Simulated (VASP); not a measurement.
Set up this calculation in VASP 6.6.1, as the native input.

```
Task                   : single point
Functional             : LDA
Potentials or basis    : VASP PAW LDA potentials, release 64 (La, Bi_d)
Cutoff                 : 500 eV
k mesh                 : 3 × 3 × 2
Occupations            : fermi-dirac, width 0.02 eV
Spin                   : no spin polarisation
Dipole correction      : no
Further INCAR settings : ALGO = Normal; EDIFF = 1e-06; NBANDS = 34
```

The structure of LaBi lies in POSCAR:

```
LaBi
1.0
    5.6396865427      0.0000000000      0.0000000000
   -2.8198432714      4.8841118153      0.0000000000
    0.0000000000      0.0000000000      6.5939480432
La Bi
2 2
Direct
    0.3333333333      0.6666666667     -0.0625000000
    0.6666666667      0.3333333333      0.4375000000
    0.3333333333      0.6666666667      0.4375000000
    0.6666666667      0.3333333333      0.9375000000
```

One way to write it, as run:

INCAR

```
PREC = Accurate
ENCUT = 500
EDIFF = 1E-6
ISMEAR = -1
SIGMA = 0.02
LREAL = False
LASPH = True
NELM = 200
ALGO = Normal
ISIF = 2
LWAVE = False
LCHARG = True
GGA = CA
LELF = True
LVHAR = True
NBANDS = 34
GGA_COMPAT = False
LMAXMIX = 6
```

KPOINTS

```
regular mesh
0
Gamma
  3 3 2
```

Potentials or basis: VASP PAW LDA potentials, release 64 (La, Bi_d).

Command:

```sh
$ cat potpaw_LDA.64/La/POTCAR potpaw_LDA.64/Bi_d/POTCAR > POTCAR
$ mpirun -np 1 vasp_std > vasp.out
```

It gave:

```
Pressure               : -2.5 GPa
Band gap on the k mesh : zero (bands 26 and 27 overlap by 0.02 eV)
```

Caveat: the k points lie up to 0.48 Å⁻¹ apart; the structure was generated, so it needn't be the stable form of LaBi; spin-orbit coupling is left out, which moves the levels of the heavy elements.

Run time: 42 s on 1 thread of Intel(R) Xeon(R) Processor (Emerald Rapids) (shared host), peak memory 0.23 GiB.
